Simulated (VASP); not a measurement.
Write the native input for VASP 6.6.1 that does the following.

```yaml
Task: single point
Functional: PBE
Potentials_or_basis: VASP PAW PBE potentials, release 64 (Si, B)
Cutoff: 520 eV
k_mesh: 12 × 12 × 4
Occupations: gaussian, width 0.1 eV
Spin: no spin polarisation
Dipole_correction: no
Further_INCAR_settings: ALGO = Normal; EDIFF = 1e-06; NBANDS = 19
```

The structure of SiB2 lies in POSCAR:

```
SiB2
1.0
    2.9831853697      0.0000000000      0.0000000000
   -1.4915926848      2.5835143143      0.0000000000
    0.0000000000      0.0000000000      7.2720058080
Si B
2 4
Direct
    0.3333333333      0.6666666667      0.2500000000
    0.6666666667      0.3333333333      0.7500000000
    0.3333333333      0.6666666667      0.9740410417
    0.6666666667      0.3333333333      0.0259589583
    0.6666666667      0.3333333333      0.4740410417
    0.3333333333      0.6666666667      0.5259589583
```

The input as run:

INCAR

```
ALGO = Normal ; EDIFF = 1E-6
ENCUT = 520 ; GGA = PE
ISIF = 2 ; ISMEAR = 0
LASPH = T ; LCHARG = F
LREAL = F ; LWAVE = F
NBANDS = 19 ; NELM = 80
PREC = Accurate ; SIGMA = 0.1
```

KPOINTS

```
k-points
0
Gamma
  12 12 4
```

Potentials or basis: VASP PAW PBE potentials, release 64 (Si, B).

Command:

```console
$ cat potpaw_PBE.64/Si/POTCAR potpaw_PBE.64/B/POTCAR > POTCAR
$ mpirun -np 1 vasp_std > vasp.out
```

It gave:

- Pressure: 0.0 GPa
- Band gap on the k mesh: zero (bands 10 and 11 overlap by 6.02 eV)

It used 40 s of CPU time on 1 thread of Intel Xeon 8481C (shared host).
